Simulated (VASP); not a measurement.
# BP in VASP: further runs

Runs on BP. Level: PBEsol. Tasks: single point.

Everything below comes from runs of VASP 6.6.1. Logs are shortened: lines on timing, memory, paths and dates and some standing lists are left out, and cuts for length are marked.

**1. The cell of the first run**

The structure is tetragonal, space group I-4m2 (No. 119). Conventional cell: a = 3.196 Å, b = 3.196 Å, c = 4.498 Å, α = 90.00°, β = 90.00°, γ = 90.00°. Within 2.6 Å of B (site symmetry -4m2) lie 4 P at 1.95 Å. Within 2.6 Å of P (site symmetry -4m2) lie 4 B at 1.95 Å.

**2. Single point, PBEsol (z stretched by -0.5 %, x and y held)**

INCAR reads:

```
SYSTEM = BP
  ALGO = Normal
  EDIFF = 1E-6
  ENCUT = 500
  GGA = PS
  GGA_COMPAT = .FALSE.
  ISIF = 2
  ISMEAR = 0
  LASPH = .TRUE.
  LCHARG = .FALSE.
  LREAL = .FALSE.
  LWAVE = .FALSE.
  NBANDS = 11
  NELM = 120
  PREC = Accurate
  SIGMA = 0.01
```

KPOINTS reads:

```
k-points
0
G
  8 8 8
  0 0 0
```

POSCAR reads:

```
BP
1.0
    0.0000000000      2.2600702900      2.2487699386
    2.2600702900      0.0000000000      2.2487699386
    2.2600702900      2.2600702900      0.0000000000
B P
1 1
Direct
    0.0000000000      0.0000000000      0.0000000000
    0.7500000000      0.7500000000      0.7500000000
```

Potentials or basis: VASP PAW PBE potentials, release 64 (B, P).

On the command line:

```
> cat potpaw_PBE.64/B/POTCAR potpaw_PBE.64/P/POTCAR > POTCAR
> mpirun -np 1 vasp_std > vasp.out
```

OUTCAR:

```text
SYSTEM = BP
   EDIFF = 1E-6
   ENCUT = 500
   GGA = PS
   ISIF = 2
   ISMEAR = 0
   LASPH = .TRUE.
   LREAL = .FALSE.
   NELM = 120
   PREC = Accurate

 ion  position               nearest neighbor table
   1  0.000  0.000  0.000-   2 1.95   2 1.95   2 1.95   2 1.95
   2  0.750  0.750  0.750-   1 1.95   1 1.95   1 1.95   1 1.95

  LATTYP: Found a body centered tetragonal cell.
 ALAT       =     3.1962220560
 C/A-ratio  =     1.4071424946

  Lattice vectors:

 A1 = (   0.0000000000,  -2.2600702900,  -2.2487699386)
 A2 = (   0.0000000000,   2.2600702900,  -2.2487699386)
 A3 = (   2.2600702900,   0.0000000000,   2.2487699386)

Analysis of symmetry for initial positions (statically):
=====================================================================
 Subroutine PRICEL returns:
 Original cell was already a primitive cell.

 Routine SETGRP: Setting up the symmetry group for a
 body centered tetragonal supercell.

 Subroutine GETGRP returns: Found  8 space group operations
 (whereof  8 operations were pure point group operations)
 out of a pool of 16 trial point group operations.

The static configuration has the point symmetry D_2d.

Analysis of symmetry for dynamics (positions and initial velocities):
=====================================================================
 Subroutine PRICEL returns:
 Original cell was already a primitive cell.

 Routine SETGRP: Setting up the symmetry group for a
 body centered tetragonal supercell.

 Subroutine GETGRP returns: Found  8 space group operations
 (whereof  8 operations were pure point group operations)
 out of a pool of 16 trial point group operations.

The dynamic configuration has the point symmetry D_2d.

 Subroutine INISYM returns: Found  8 space group operations
 (whereof  8 operations are pure point group operations),
 and found     1 'primitive' translations

----------------------------------------------------------------------------------------

                                     Primitive cell

  volume of cell :      22.9731

  direct lattice vectors                    reciprocal lattice vectors
     0.000000000  2.260070290  2.248769939    -0.221232057  0.221232057  0.222343776
     2.260070290  0.000000000  2.248769939     0.221232057 -0.221232057  0.222343776
     2.260070290  2.260070290  0.000000000     0.221232057  0.221232057 -0.222343776

  length of vectors
     3.188241514  3.188241514  3.196222056     0.383828088  0.383828088  0.383828088

  position of ions in fractional coordinates (direct lattice)
     0.000000000  0.000000000  0.000000000
     0.750000000  0.750000000  0.750000000

  ion indices of the primitive-cell ions
   primitive index   ion index
                 1           1
                 2           2

----------------------------------------------------------------------------------------

 KPOINTS: k-points

Automatic generation of k-mesh.
 Grid dimensions read from file:
 generate k-points for:    8    8    8

 Generating k-lattice:

  Cartesian coordinates                     Fractional coordinates (reciprocal lattice)
    -0.027654007  0.027654007  0.027792972     0.125000000  0.000000000  0.000000000
     0.027654007 -0.027654007  0.027792972     0.000000000  0.125000000  0.000000000
     0.027654007  0.027654007 -0.027792972     0.000000000  0.000000000  0.125000000

  Length of vectors
     0.047978511  0.047978511  0.047978511

  Shift w.r.t. Gamma in fractional coordinates (k-lattice)
     0.000000000  0.000000000  0.000000000

 Subroutine IBZKPT returns following result:
 ===========================================

 Found     59 irreducible k-points:

 Following reciprocal coordinates:
            Coordinates               Weight
  0.000000  0.000000  0.000000      1.000000
  0.125000  0.000000  0.000000      8.000000
  0.250000  0.000000  0.000000      8.000000
  0.375000  0.000000  0.000000      8.000000
  0.500000  0.000000  0.000000      4.000000
  0.125000  0.125000  0.000000      2.000000
[... 16 lines left out ...]
  0.250000  0.000000  0.125000     16.000000
[... 48 lines left out ...]
      8      15.2053      0.00000
      9      18.9652      0.00000
     10      19.7101      0.00000
     11      19.8444      0.00000

 k-point     2 :       0.1250    0.0000    0.0000
  band No.  band energies     occupation
      1      -7.7570      2.00000
      2       5.7181      2.00000
      3       7.1483      2.00000
      4       7.1868      2.00000
      5      11.5341      0.00000
      6      11.5986      0.00000
      7      11.6009      0.00000
      8      15.9579      0.00000
      9      18.7624      0.00000
     10      18.8621      0.00000
     11      19.8268      0.00000

 k-point     3 :       0.2500    0.0000    0.0000
  band No.  band energies     occupation
      1      -6.9171      2.00000
      2       2.6768      2.00000
      3       6.4413      2.00000
      4       6.4918      2.00000
      5      11.6375      0.00000
      6      12.3543      0.00000
      7      12.3723      0.00000
      8      17.2786      0.00000
      9      18.5286      0.00000
     10      18.5600      0.00000
     11      20.5682      0.00000

 k-point     4 :       0.3750    0.0000    0.0000
  band No.  band energies     occupation
      1      -5.6250      2.00000
      2      -0.1012      2.00000
      3       5.9535      2.00000
      4       6.0146      2.00000
      5      11.5005      0.00000
      6      12.3648      0.00000
      7      12.4133      0.00000
      8      17.6723      0.00000
      9      20.2362      0.00000
     10      20.2716      0.00000
     11      21.4298      0.00000
[... 239 lines left out ...]
 k-point    22 :       0.1250    0.0000    0.1250
  band No.  band energies     occupation
      1      -7.6626      2.00000
      2       6.3899      2.00000
      3       6.4207      2.00000
      4       6.4208      2.00000
      5      10.3449      0.00000
      6      12.5846      0.00000
      7      12.6442      0.00000
      8      15.3008      0.00000
      9      17.9995      0.00000
     10      20.1831      0.00000
     11      20.2204      0.00000

 k-point    23 :       0.2500    0.0000    0.1250
  band No.  band energies     occupation
      1      -7.0067      2.00000
      2       3.7581      2.00000
      3       5.6544      2.00000
      4       6.0553      2.00000
      5      10.6400      0.00000
      6      13.3011      0.00000
      7      13.6993      0.00000
      8      14.6389      0.00000
      9      18.9626      0.00000
     10      20.1869      0.00000
     11      21.4549      0.00000

 k-point    24 :       0.3750    0.0000    0.1250
  band No.  band energies     occupation
      1      -5.8484      2.00000
      2       0.9266      2.00000
      3       5.2372      2.00000
      4       5.2772      2.00000
      5      11.0756      0.00000
      6      13.2943      0.00000
      7      13.8080      0.00000
      8      15.4834      0.00000
      9      20.0119      0.00000
     10      21.3548      0.00000
     11      22.0804      0.00000

 [... further k-points ...]

------------------------ aborting loop because EDIFF is reached ----------------------------------------

  FORCE on cell =-STRESS in cart. coord.  units (eV):
  Direction    XX          YY          ZZ          XY          YZ          ZX
  --------------------------------------------------------------------------------------
  -------------------------------------------------------------------------------------
  Total        0.0782362      0.0782362      0.2680063      0.0000000      0.0000000      0.0000000
  in kB        5.4563142      5.4563142     18.6911768      0.0000000      0.0000000      0.0000000
  external PRESSURE =       9.8679350 kB  Pullay stress =       0.0000000 kB

 VOLUME and BASIS-vectors are now :
 -----------------------------------------------------------------------------
  energy-cutoff  :      500.00
  volume of cell :       22.97
      direct lattice vectors                 reciprocal lattice vectors
     0.000000000  2.260070290  2.248769939    -0.221232057  0.221232057  0.222343776
     2.260070290  0.000000000  2.248769939     0.221232057 -0.221232057  0.222343776
     2.260070290  2.260070290  0.000000000     0.221232057  0.221232057 -0.222343776

 POSITION                                       TOTAL-FORCE (eV/Angst)
 -----------------------------------------------------------------------------------
      0.00000      0.00000      0.00000         0.000000      0.000000      0.000000
      3.39011      3.39011      3.37315        -0.000000     -0.000000     -0.000000
 -----------------------------------------------------------------------------------
    total drift:                               -0.000000     -0.000000     -0.000000

  FREE ENERGIE OF THE ION-ELECTRON SYSTEM (eV)
  ---------------------------------------------------
  free  energy   TOTEN  =       -13.6704776894 eV

  energy  without entropy=      -13.6704776894  energy(sigma->0) =      -13.67047769
```

Run time: 11 s. Hardware: 1 thread of Intel Xeon Platinum 8259CL at 2.50GHz (Skylake/Cascade Lake), shared host; peak memory 0.14 GiB.

Results:

```
Free energy            : -13.6705 eV
Pressure               : 1.0 GPa
Band gap on the k mesh : 1.07 eV, indirect (least direct gap 3.33 eV)
```

Stress tensor (GPa, compression positive):
```
0.55 0.00 0.00
0.00 0.55 0.00
0.00 0.00 1.87
```

Caveat: the cell differs from its parent crystal (z stretched by -0.5 %, x and y held); the PAW data sets were made with another functional, which shifts forces and pressure a little.

**3. Single point, PBEsol (equal xy, yz and zx engineering shears of -0.5 %)**

INCAR reads:

```
ALGO     = Normal         # electronic algorithm
EDIFF    = 1E-6           # SCF threshold, eV
ENCUT    = 500            # plane-wave cutoff, eV
GGA      = PS             # functional
GGA_COMPAT= False        
ISIF     = 2              # what is computed and relaxed
ISMEAR   = 0              # smearing method
LASPH    = True           # aspherical terms in the spheres
LCHARG   = True           # write CHGCAR
LELF     = True           # ELF
LREAL    = False          # projectors in reciprocal space
LVHAR    = True         
LWAVE    = False          # write WAVECAR
NBANDS   = 11             # bands
NELM     = 120            # most SCF steps
PREC     = Accurate       # precision mode
SIGMA    = 0.01           # smearing width, eV
```

KPOINTS reads:

```
k-points
0
Gamma
  8 8 8
```

POSCAR reads:

```
BP
1.0
   -0.0113003514      2.2544201143      2.2544201143
    2.2544201143     -0.0113003514      2.2544201143
    2.2544201143      2.2544201143     -0.0113003514
B P
1 1
Direct
    0.0002318612      0.0002318612      0.0002318612
    0.7497681388      0.7497681388      0.7497681388
```

Potentials or basis: VASP PAW PBE potentials, release 64 (B, P).

On the command line:

```
> cat potpaw_PBE.64/B/POTCAR potpaw_PBE.64/P/POTCAR > POTCAR
> mpirun -np 1 vasp_std > vasp.out
```

It took 18 s on 1 thread of Intel Xeon Platinum 8259CL at 2.50GHz (Skylake/Cascade Lake), shared host; peak memory 0.14 GiB.

Results (log left out):

```yaml
Free_energy: -13.6702 eV
Pressure: 0.1 GPa
Band_gap_on_the_k_mesh: 1.10 eV, indirect (least direct gap 3.29 eV)
```

Stress tensor (GPa, compression positive):
```
0.14 0.94 0.94
0.94 0.14 0.94
0.94 0.94 0.14
```

Levels at points of the mesh, in eV from the valence-band top:
```csv
k point,band 1,band 2,band 3,band 4,band 5,band 6,band 7,band 8
"(0.00, 0.00, 0.00)",-15.65,-0.07,-0.07,0.00,3.29,3.29,3.41,7.48
"(0.50, 0.00, 0.00)",-12.27,-9.23,-1.82,-1.80,3.79,4.59,4.66,9.94
"(0.50, 0.50, 0.00)",-10.71,-8.71,-4.28,-4.19,1.15,1.47,12.14,12.18
"(0.50, 0.50, 0.50)",-12.19,-9.22,-1.88,-1.88,3.65,4.57,4.57,9.86
```

Caveat: the cell differs from its parent crystal (equal xy, yz and zx engineering shears of -0.5 %); the PAW data sets were made with another functional, which shifts forces and pressure a little.

**4. Single point, PBEsol (equal xy, yz and zx engineering shears of +0.5 %)**

INCAR reads:

```
ALGO = Normal ; EDIFF = 1E-6
ENCUT = 500 ; GGA = PS
GGA_COMPAT = False ; ISIF = 2
ISMEAR = 0 ; LASPH = True
LCHARG = False ; LREAL = False
LWAVE = False ; NBANDS = 11
NELM = 120 ; PREC = Accurate
SIGMA = 0.01
```

KPOINTS is that of step 3.

POSCAR reads:

```
BP
1.0
    0.0113003514      2.2657204658      2.2657204658
    2.2657204658      0.0113003514      2.2657204658
    2.2657204658      2.2657204658      0.0113003514
B P
1 1
Direct
   -0.0002226829     -0.0002226829     -0.0002226829
    0.7502226829      0.7502226829      0.7502226829
```

On the command line:

```
> cat potpaw_PBE.64/B/POTCAR potpaw_PBE.64/P/POTCAR > POTCAR
> mpirun -np 1 vasp_std > vasp.out
```

It took 13 s on 1 thread of Intel Xeon Platinum 8259CL at 2.50GHz (Skylake/Cascade Lake), shared host; peak memory 0.14 GiB.

Results (log left out):

* Free energy: -13.6702 eV
* Pressure: 0.1 GPa
* Band gap on the k mesh: 1.12 eV, indirect (least direct gap 3.26 eV)

Stress tensor (GPa, compression positive):
```
 0.14 -0.94 -0.94
-0.94  0.14 -0.94
-0.94 -0.94  0.14
```

Levels at points of the mesh, in eV from the valence-band top:
```tsv
k point	band 1	band 2	band 3	band 4	band 5	band 6	band 7	band 8	band 9
(0.00, 0.00, 0.00)	-15.63	-0.07	0.00	0.00	3.26	3.39	3.39	7.50	11.30
(0.50, 0.00, 0.00)	-12.21	-9.20	-1.84	-1.81	3.74	4.59	4.65	9.93	14.51
(0.50, 0.50, 0.00)	-10.69	-8.68	-4.25	-4.17	1.17	1.49	12.16	12.20	15.25
(0.50, 0.50, 0.50)	-12.29	-9.21	-1.75	-1.75	3.89	4.68	4.68	10.00	14.61
```

Caveat: the cell differs from its parent crystal (equal xy, yz and zx engineering shears of +0.5 %); the PAW data sets were made with another functional, which shifts forces and pressure a little. A k mesh can miss the band edges.

**5. Single point, PBEsol (atom 1 moved by [0.01, 0.01, 0.01] A)**

INCAR reads:

```
SYSTEM = BP
ALGO = Normal ; EDIFF = 1E-6
ENCUT = 500 ; GGA = PS
GGA_COMPAT = .False. ; ISIF = 2
ISMEAR = 0 ; LASPH = .True.
LCHARG = .True. ; LELF = .True.
LREAL = .False. ; LVHAR = .True.
LWAVE = .False. ; NBANDS = 11
NELM = 120 ; PREC = Accurate
SIGMA = 0.01
```

KPOINTS reads:

```
k-points
0
Gamma
  8 8 8
  0 0 0
```

POSCAR reads:

```
BP
1.0
    0.0000000000      2.2600702900      2.2600702900
    2.2600702900      0.0000000000      2.2600702900
    2.2600702900      2.2600702900      0.0000000000
B P
1 1
Direct
    0.0022123206      0.0022123206      0.0022123206
    0.7500000000      0.7500000000      0.7500000000
```

On the command line:

```
> cat potpaw_PBE.64/B/POTCAR potpaw_PBE.64/P/POTCAR > POTCAR
> mpirun -np 1 vasp_std > vasp.out
```

Run time: 16 s. Hardware: 1 thread of Intel Xeon Platinum 8259CL at 2.50GHz (Skylake/Cascade Lake), shared host; peak memory 0.14 GiB.

It converged, with:

| Quantity | Value |
| --- | --- |
| Free energy | -13.6684 eV |
| Pressure | 0.2 GPa |
| Largest force | 0.326 eV/Å |
| Band gap on the k mesh | 0.99 eV, indirect (least direct gap 3.12 eV) |

Forces on the atoms (eV/Å):
```
B   -0.188 -0.188 -0.188
P    0.188  0.188  0.188
```

Stress tensor (GPa, compression positive):
```
 0.16 -0.53 -0.53
-0.53  0.16 -0.53
-0.53 -0.53  0.16
```

Levels at points of the mesh, in eV from the valence-band top:
```
           k point  band 2  band 3  band 4  band 5  band 6  band 7
(0.00, 0.00, 0.00)   -0.23   -0.23    0.00    3.12    3.27    3.27
(0.50, 0.00, 0.00)   -9.36   -2.01   -1.85    3.65    4.41    4.62
(0.50, 0.50, 0.50)   -9.28   -1.96   -1.96    3.64    4.46    4.46
(0.50, 0.50, 0.00)   -8.82   -4.37   -4.32    1.04    1.35   12.04
```

Caveat: the cell differs from its parent crystal (atom 1 moved by [0.01, 0.01, 0.01] A); the PAW data sets were made with another functional, which shifts forces and pressure a little. A k mesh can miss the band edges.

**6. Single point, PBEsol (atom 1 moved by [-0.01, -0.01, -0.01] A)**

INCAR reads:

```
PREC     = Accurate       # precision mode
ENCUT    = 500            # plane-wave cutoff, eV
EDIFF    = 1E-6           # SCF threshold, eV
ISMEAR   = 0              # smearing method
SIGMA    = 0.01           # smearing width, eV
LREAL    = False          # projectors in reciprocal space
LASPH    = True           # aspherical terms in the spheres
NELM     = 120            # most SCF steps
ALGO     = Normal         # electronic algorithm
ISIF     = 2              # what is computed and relaxed
LWAVE    = False          # write WAVECAR
LCHARG   = False          # write CHGCAR
GGA      = PS             # functional
NBANDS   = 11             # bands
GGA_COMPAT= False
```

KPOINTS reads:

```
regular mesh
0
Gamma
  8 8 8
```

Edit POSCAR of step 5 so:

```diff
@@ -8,3 +8,3 @@
 Direct
-    0.0022123206      0.0022123206      0.0022123206
+   -0.0022123206     -0.0022123206     -0.0022123206
     0.7500000000      0.7500000000      0.7500000000
```

Potentials or basis: VASP PAW PBE potentials, release 64 (B, P).

On the command line:

```
> cat potpaw_PBE.64/B/POTCAR potpaw_PBE.64/P/POTCAR > POTCAR
> mpirun -np 1 vasp_std > vasp.out
```

Wall time 13 s (1 thread of Intel Xeon Platinum 8259CL at 2.50GHz (Skylake/Cascade Lake), shared host); peak memory 0.14 GiB.

Results (log left out):

```
Free energy            : -13.6683 eV
Pressure               : 0.2 GPa
Largest force          : 0.346 eV/Å
Band gap on the k mesh : 1.07 eV, indirect (least direct gap 3.24 eV)
```

Forces in eV/Å, atoms in the order of the input:
```
B    0.200  0.200  0.200
P   -0.200 -0.200 -0.200
```

Stress tensor (GPa, compression positive):
```
0.16 0.58 0.58
0.58 0.16 0.58
0.58 0.58 0.16
```

Levels at points of the mesh, in eV from the valence-band top:
```
           k point  band 2  band 3  band 4  band 5  band 6  band 7
(0.00, 0.00, 0.00)   -0.23    0.00    0.00    3.24    3.24    3.40
(0.50, 0.00, 0.00)   -9.24   -1.95   -1.79    3.72    4.46    4.67
(0.50, 0.50, 0.50)   -9.32   -1.84   -1.84    3.74    4.62    4.62
(0.50, 0.50, 0.00)   -8.74   -4.29   -4.24    1.12    1.43   12.12
```

Caveat: the cell differs from its parent crystal (atom 1 moved by [-0.01, -0.01, -0.01] A); the PAW data sets were made with another functional, which shifts forces and pressure a little.

**7. Overview**

| cell | gap on the mesh (eV) | pressure (GPa) |
| --- | --- | --- |
| a = 3.188, b = 3.188, c = 3.196 Å, angles 59.9, 59.9, 60.2°, 2 atoms | 1.07 | 1.0 |
| a = 3.188 Å, angles 60.3°, 2 atoms | 1.10 | 0.1 |
| a = 3.204 Å, angles 59.7°, 2 atoms | 1.12 | 0.1 |
| a = 3.196 Å, angles 60.0°, 2 atoms | 1.07 | 0.2 |

Alike in all rows: task single point; level PBEsol; potentials or basis VASP PAW PBE potentials, release 64 (B, P); no spin polarisation; k mesh 8 × 8 × 8; cutoff (eV) 500; smearing gaussian 0.01 eV.

Caveats: the PAW data sets were made with another functional, which shifts forces and pressure a little.

Total energies depend on the potentials used, so only differences within one code and one set of settings carry meaning.
